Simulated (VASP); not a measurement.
# AgCl (Fm-3m) in VASP: single point with PBE

Aim: the single point of AgCl with PBE.

All numbers are computed with VASP 6.6.1; they aren't measurements. Logs are shortened: lines on timing, memory, paths and dates and some standing lists are left out, and cuts for length are marked.

### Step 1. The cell of the first run

It takes space group Fm-3m (No. 225, cubic). Conventional cell: a = 5.470 Å, b = 5.470 Å, c = 5.470 Å, α = 90.00°, β = 90.00°, γ = 90.00°. Ag (site symmetry m-3m) has 6 Cl at 2.73 Å within 3.6 Å. Within 3.6 Å of Cl (site symmetry m-3m) lie 6 Ag at 2.73 Å.

### Step 2. Single point, PBE

INCAR

```
PREC = Accurate ; ENCUT = 500
EDIFF = 1E-6 ; ISMEAR = 0
SIGMA = 0.01 ; LREAL = False
LASPH = True ; NELM = 120
ALGO = Normal ; ISIF = 2
LWAVE = False ; LCHARG = False
GGA = PE ; NBANDS = 16
GGA_COMPAT = False
```

KPOINTS

```
Automatic mesh
0
Gamma
  6 6 6
```

POSCAR

```
AgCl
1.0
    0.0000000000      2.7350000000      2.7350000000
    2.7350000000      0.0000000000      2.7350000000
    2.7350000000      2.7350000000      0.0000000000
Ag Cl
1 1
Direct
    0.0000000000      0.0000000000      0.0000000000
    0.5000000000      0.5000000000      0.5000000000
```

Potentials or basis: VASP PAW PBE potentials, release 64 (Ag, Cl).

Run with:

```console
$ cat potpaw_PBE.64/Ag/POTCAR potpaw_PBE.64/Cl/POTCAR > POTCAR
$ mpirun -np 1 vasp_std > vasp.out
```

OUTCAR:

```text
PREC = Accurate
   ENCUT = 500
   EDIFF = 1E-6
   ISMEAR = 0
   LREAL = False
   LASPH = True
   NELM = 120
   ISIF = 2
   GGA = PE

 ion  position               nearest neighbor table
   1  0.000  0.000  0.000-   2 2.73   2 2.73   2 2.73   2 2.73   2 2.73   2 2.73
   2  0.500  0.500  0.500-   1 2.73   1 2.73   1 2.73   1 2.73   1 2.73   1 2.73

  LATTYP: Found a face centered cubic cell.
 ALAT       =     5.4700000000

  Lattice vectors:

 A1 = (   0.0000000000,   2.7350000000,   2.7350000000)
 A2 = (   2.7350000000,   0.0000000000,   2.7350000000)
 A3 = (   2.7350000000,   2.7350000000,   0.0000000000)

Analysis of symmetry for initial positions (statically):
=====================================================================
 Subroutine PRICEL returns:
 Original cell was already a primitive cell.

 Routine SETGRP: Setting up the symmetry group for a
 face centered cubic supercell.

 Subroutine GETGRP returns: Found 48 space group operations
 (whereof 48 operations were pure point group operations)
 out of a pool of 48 trial point group operations.

The static configuration has the point symmetry O_h .

Analysis of symmetry for dynamics (positions and initial velocities):
=====================================================================
 Subroutine PRICEL returns:
 Original cell was already a primitive cell.

 Routine SETGRP: Setting up the symmetry group for a
 face centered cubic supercell.

 Subroutine GETGRP returns: Found 48 space group operations
 (whereof 48 operations were pure point group operations)
 out of a pool of 48 trial point group operations.

The dynamic configuration has the point symmetry O_h .

 Subroutine INISYM returns: Found 48 space group operations
 (whereof 48 operations are pure point group operations),
 and found     1 'primitive' translations

----------------------------------------------------------------------------------------

                                     Primitive cell

  volume of cell :      40.9168

  direct lattice vectors                    reciprocal lattice vectors
     0.000000000  2.735000000  2.735000000    -0.182815356  0.182815356  0.182815356
     2.735000000  0.000000000  2.735000000     0.182815356 -0.182815356  0.182815356
     2.735000000  2.735000000  0.000000000     0.182815356  0.182815356 -0.182815356

  length of vectors
     3.867874093  3.867874093  3.867874093     0.316645486  0.316645486  0.316645486

  position of ions in fractional coordinates (direct lattice)
     0.000000000  0.000000000  0.000000000
     0.500000000  0.500000000  0.500000000

  ion indices of the primitive-cell ions
   primitive index   ion index
                 1           1
                 2           2

----------------------------------------------------------------------------------------

 KPOINTS: Automatic mesh

Automatic generation of k-mesh.
 Grid dimensions read from file:
 generate k-points for:    6    6    6

 Generating k-lattice:

  Cartesian coordinates                     Fractional coordinates (reciprocal lattice)
    -0.030469226  0.030469226  0.030469226     0.166666667  0.000000000  0.000000000
     0.030469226 -0.030469226  0.030469226     0.000000000  0.166666667  0.000000000
     0.030469226  0.030469226 -0.030469226     0.000000000  0.000000000  0.166666667

  Length of vectors
     0.052774248  0.052774248  0.052774248

  Shift w.r.t. Gamma in fractional coordinates (k-lattice)
     0.000000000  0.000000000  0.000000000

 Subroutine IBZKPT returns following result:
 ===========================================

 Found     16 irreducible k-points:

 Following reciprocal coordinates:
            Coordinates               Weight
  0.000000  0.000000  0.000000      1.000000
  0.166667  0.000000  0.000000      8.000000
  0.333333  0.000000  0.000000      8.000000
  0.500000  0.000000  0.000000      4.000000
  0.166667  0.166667  0.000000      6.000000
  0.333333  0.166667  0.000000     24.000000
[... 8 lines left out ...]
 -0.333333  0.333333  0.166667     24.000000
 -0.333333  0.500000  0.166667     12.000000
   k-points           NKPTS =     16   k-points in BZ     NKDIM =     16   number of bands    NBANDS=     16
   number of dos      NEDOS =    301   number of ions     NIONS =      2
   total plane-waves  NPLWV =  21952
   dimension x,y,z NGX =    28 NGY =   28 NGZ =   28
   dimension x,y,z NGXF=    56 NGYF=   56 NGZF=   56
   ions per type =               1   1
   NGX,Y,Z   is equivalent  to a cutoff of  12.03, 12.03, 12.03 a.u.
   NGXF,Y,Z  is equivalent  to a cutoff of  24.07, 24.07, 24.07 a.u.
 SYSTEM =  unknown system
   PREC   = accura    normal or accurate (medium, high low for compatibility)
   ISTART =      0    job   : 0-new  1-cont  2-samecut
   ICHARG =      2    charge: 1-file 2-atom 10-const
   ISPIN  =      1    spin polarized calculation?
   LNONCOLLINEAR =      F non collinear calculations
   LSORBIT =      F    spin-orbit coupling
   LASPH  =      T    aspherical Exc in radial PAW
   ENCUT  =  500.0 eV  36.75 Ry    6.06 a.u.   7.05  7.05  7.05*2*pi/ulx,y,z
   NELM   =    120;   NELMIN=  2; NELMDL= -5     # of ELM steps
   EDIFF  = 0.1E-05   stopping-criterion for ELM
   LREAL  =      F    real-space projection
   EDIFFG = 0.1E-04   stopping-criterion for IOM
   NSW    =      0    number of steps for IOM
   IBRION =     -1    ionic relax: 0-MD 1-quasi-New 2-CG
   NFREE  =      0    steps in history (QN), initial steepest desc. (CG)
   ISIF   =      2    stress and relaxation
   ISYM   =      2    0-nonsym 1-usesym 2-fastsym
   POTIM  = 0.5000    time-step for ionic-motion
   TEBEG  =    0.0;   TEEND  =   0.0 temperature during run
   PSTRESS=    0.0 pullay stress
   NELECT =      18.0000    total number of electrons
   NUPDOWN=      -1.0000    fix difference up-down
   EMIN   =  10.00;   EMAX   =-10.00  energy-range for DOS
   EFERMI =   0.00;   METHOD = LEGACY
   ISMEAR =     0;   SIGMA  =   0.01  broadening in eV -4-tet -1-fermi 0-gaus
   EFERMI_NEDOS =   21; number of points for ismear=-14 and -15
   IALGO  =     38    algorithm
   IMIX   =      4    mixing-type and parameters
     AMIX     =   0.40;   BMIX     =  1.00
     AMIX_MAG =   1.60;   BMIX_MAG =  1.00
  volume/ion in A,a.u.               =      20.46       138.06
  Fermi-wavevector in a.u.,A,eV,Ry     =   1.245083  2.352866 21.092186  1.550232
  Thomas-Fermi vector in A             =   2.379321
   LORBIT       =      0    0 simple, 1 ext, 2 COOP (PROOUT), +10 PAW based schemes
   GGA     = PE    functional components
   LHFCALC =     F    Hartree Fock is set to
   AEXX    =    0.0000 exact exchange contribution
   IVDW    =     0    specifies the selected vdW correction
   LEPSILON=     F    determine dielectric tensor
   LRPA    =     F    only Hartree local field effects (RPA)
 non-spin polarized calculation
 Gauss-broadening in eV      SIGMA  =   0.01
  energy-cutoff  :      500.00
  volume of cell :       40.92
 maximum number of plane-waves:      1056
   NGX = 15   NGY = 15   NGZ = 15

 number of electron      18.0000000 magnetization

 Free energy of the ion-electron system (eV)
  ---------------------------------------------------
  ext. energy  EPLUGINS =         0.00000000
  ---------------------------------------------------
  free energy    TOTEN  =        -5.36504641 eV

  energy without entropy =       -5.36504641  energy(sigma->0) =       -5.36504641

 E-fermi :   4.4391     XC(G=0): -10.1847

 val. band max:        4.3577823409   @ k =   0.5000   0.0000   0.0000
 cond. band min:       5.2597087709   @ k =   0.0000   0.0000   0.0000
 fundamental gap:      0.9019264299
 Fermi energy:         4.4390681324

 k-point     1 :       0.0000    0.0000    0.0000
  band No.  band energies     occupation
      1     -11.0777      2.00000
      2       1.7429      2.00000
      3       1.7429      2.00000
      4       1.7429      2.00000
      5       1.7864      2.00000
      6       1.7864      2.00000
[... 8 lines left out ...]
     15      17.9240      0.00000
     16      17.9240      0.00000

 k-point     2 :       0.1667    0.0000    0.0000
  band No.  band energies     occupation
      1     -10.9621      2.00000
      2       0.6161      2.00000
      3       0.8231      2.00000
      4       0.8231      2.00000
      5       1.8432      2.00000
      6       1.8432      2.00000
[... 8 lines left out ...]
     15      16.3871      0.00000
     16      17.1594      0.00000

 k-point     3 :       0.3333    0.0000    0.0000
  band No.  band energies     occupation
      1     -10.7142      2.00000
      2      -0.7048      2.00000
      3       0.1550      2.00000
      4       0.1550      2.00000
      5       2.0445      2.00000
      6       2.0445      2.00000
[... 8 lines left out ...]
     15      17.1955      0.00000
     16      17.2541      0.00000

 k-point     4 :       0.5000    0.0000    0.0000
  band No.  band energies     occupation
      1     -10.5804      2.00000
      2      -1.2356      2.00000
      3      -0.0789      2.00000
      4      -0.0789      2.00000
      5       2.1501      2.00000
      6       2.1501      2.00000
[... 8 lines left out ...]
     15      18.0644      0.00000
     16      18.0900      0.00000

 k-point     5 :       0.1667    0.1667    0.0000
  band No.  band energies     occupation
      1     -10.9312      2.00000
      2       0.0974      2.00000
      3       1.2346      2.00000
      4       1.2346      2.00000
      5       1.6508      2.00000
      6       1.8378      2.00000
[... 8 lines left out ...]
     15      18.5284      0.00000
     16      19.2767      0.00000

 k-point     6 :       0.3333    0.1667    0.0000
  band No.  band energies     occupation
      1     -10.7437      2.00000
      2      -0.5077      2.00000
      3       0.4617      2.00000
      4       0.6052      2.00000
      5       1.7882      2.00000
      6       2.0744      2.00000
[... 8 lines left out ...]
     15      18.3723      0.00000
     16      19.1041      0.00000

 k-point     7 :       0.5000    0.1667    0.0000
  band No.  band energies     occupation
      1     -10.5779      2.00000
      2      -0.9155      2.00000
      3      -0.0515      2.00000
      4       0.0904      2.00000
      5       2.0295      2.00000
      6       2.1769      2.00000
[... 8 lines left out ...]
     15      18.3529      0.00000
     16      19.4324      0.00000

 k-point     8 :      -0.3333    0.1667    0.0000
  band No.  band energies     occupation
      1     -10.6128      2.00000
      2      -0.8682      2.00000
      3      -0.0218      2.00000
      4       0.1839      2.00000
      5       2.0670      2.00000
      6       2.1234      2.00000
[... 8 lines left out ...]
     15      18.5910      0.00000
     16      19.0309      0.00000

 k-point     9 :      -0.1667    0.1667    0.0000
  band No.  band energies     occupation
      1     -10.8091      2.00000
      2      -0.2577      2.00000
      3       0.2594      2.00000
      4       0.7905      2.00000
      5       1.8963      2.00000
      6       2.0291      2.00000
[... 8 lines left out ...]
     15      17.9337      0.00000
     16      18.9263      0.00000

 k-point    10 :       0.3333    0.3333    0.0000
  band No.  band energies     occupation
      1     -10.6730      2.00000
      2      -0.5449      2.00000
      3       1.0351      2.00000
      4       1.0351      2.00000
      5       1.4693      2.00000
      6       1.9419      2.00000
[... 8 lines left out ...]
     15      19.3417      0.00000
     16      20.8333      0.00000

 k-point    11 :       0.5000    0.3333    0.0000
  band No.  band energies     occupation
      1     -10.5714      2.00000
      2      -0.3873      2.00000
      3       0.3427      2.00000
      4       0.5758      2.00000
      5       1.7291      2.00000
      6       2.2280      2.00000
[... 8 lines left out ...]
     15      19.0642      0.00000
     16      19.8832      0.00000

 k-point    12 :      -0.3333    0.3333    0.0000
  band No.  band energies     occupation
      1     -10.5406      2.00000
      2      -0.5142      2.00000
      3       0.0018      2.00000
      4       0.1188      2.00000
      5       2.0275      2.00000
      6       2.1666      2.00000
[... 8 lines left out ...]
     15      17.4112      0.00000
     16      20.8056      0.00000

 k-point    13 :       0.5000    0.5000    0.0000
  band No.  band energies     occupation
      1     -10.5674      2.00000
      2      -0.2776      2.00000
      3       1.0734      2.00000
      4       1.0734      2.00000
      5       1.3799      2.00000
      6       1.9946      2.00000
[... 8 lines left out ...]
     15      19.5336      0.00000
     16      19.5336      0.00000

 k-point    14 :       0.5000    0.3333    0.1667
  band No.  band energies     occupation
      1     -10.6095      2.00000
      2      -0.6230      2.00000
      3       0.1398      2.00000
      4       0.4543      2.00000
      5       1.9515      2.00000
      6       2.1562      2.00000
[... 8 lines left out ...]
     15      18.9304      0.00000
     16      20.6192      0.00000

 k-point    15 :      -0.3333    0.3333    0.1667
  band No.  band energies     occupation
      1     -10.5406      2.00000
      2      -0.5219      2.00000
      3       0.0273      2.00000
      4       0.0920      2.00000
      5       2.0741      2.00000
      6       2.1536      2.00000
[... 8 lines left out ...]
     15      18.0389      0.00000
     16      19.6762      0.00000

 k-point    16 :      -0.3333    0.5000    0.1667
  band No.  band energies     occupation
      1     -10.5373      2.00000
      2      -0.1283      2.00000
      3       0.0773      2.00000
      4       0.3759      2.00000
      5       2.0294      2.00000
      6       2.2815      2.00000
[... 8 lines left out ...]
     15      18.7501      0.00000
     16      19.5051      0.00000

------------------------ aborting loop because EDIFF is reached ----------------------------------------

  FORCE on cell =-STRESS in cart. coord.  units (eV):
  Direction    XX          YY          ZZ          XY          YZ          ZX
  --------------------------------------------------------------------------------------
  -------------------------------------------------------------------------------------
  Total        0.9667810      0.9667810      0.9667810     -0.0000000      0.0000000      0.0000000
  in kB       37.8561717     37.8561717     37.8561717     -0.0000000      0.0000000      0.0000000
  external PRESSURE =      37.8561717 kB  Pullay stress =       0.0000000 kB

 VOLUME and BASIS-vectors are now :
 -----------------------------------------------------------------------------
  energy-cutoff  :      500.00
  volume of cell :       40.92
      direct lattice vectors                 reciprocal lattice vectors
     0.000000000  2.735000000  2.735000000    -0.182815356  0.182815356  0.182815356
     2.735000000  0.000000000  2.735000000     0.182815356 -0.182815356  0.182815356
     2.735000000  2.735000000  0.000000000     0.182815356  0.182815356 -0.182815356

 POSITION                                       TOTAL-FORCE (eV/Angst)
 -----------------------------------------------------------------------------------
      0.00000      0.00000      0.00000         0.000000     -0.000000      0.000000
      2.73500      2.73500      2.73500        -0.000000      0.000000     -0.000000
 -----------------------------------------------------------------------------------
    total drift:                                0.000000      0.000000      0.000000

  FREE ENERGIE OF THE ION-ELECTRON SYSTEM (eV)
  ---------------------------------------------------
  free  energy   TOTEN  =        -5.3650464116 eV

  energy  without entropy=       -5.3650464116  energy(sigma->0) =       -5.36504641
```

It took 6.8 s on 1 thread of Intel Xeon Platinum 8488C (Sapphire Rapids), shared host; peak memory 0.16 GiB.

Results:

| Quantity | Value |
| --- | --- |
| Free energy | -5.3650 eV |
| Pressure | 3.8 GPa |
| Band gap on the k mesh | 0.90 eV (least direct gap 3.40 eV) |

Levels at points of the mesh, in eV from the valence-band top:
| k point | band 5 | band 6 | band 7 | band 8 | band 9 | band 10 | band 11 | band 12 | band 13 | band 14 |
| --- | --- | --- | --- | --- | --- | --- | --- | --- | --- | --- |
| (0.00, 0.00, 0.00) | -2.57 | -2.57 | -2.50 | -2.50 | -2.50 | 0.90 | 10.84 | 10.84 | 10.84 | 12.32 |
| (0.50, 0.00, 0.00) | -2.21 | -2.21 | -1.87 | 0.00 | 0.00 | 4.13 | 6.77 | 7.59 | 7.59 | 13.71 |
| (0.50, 0.50, 0.00) | -2.98 | -2.36 | -2.08 | -2.08 | -1.96 | 2.31 | 7.96 | 8.77 | 11.73 | 11.73 |

Caveat: the cell stands under pressure. A k mesh can miss the band edges.
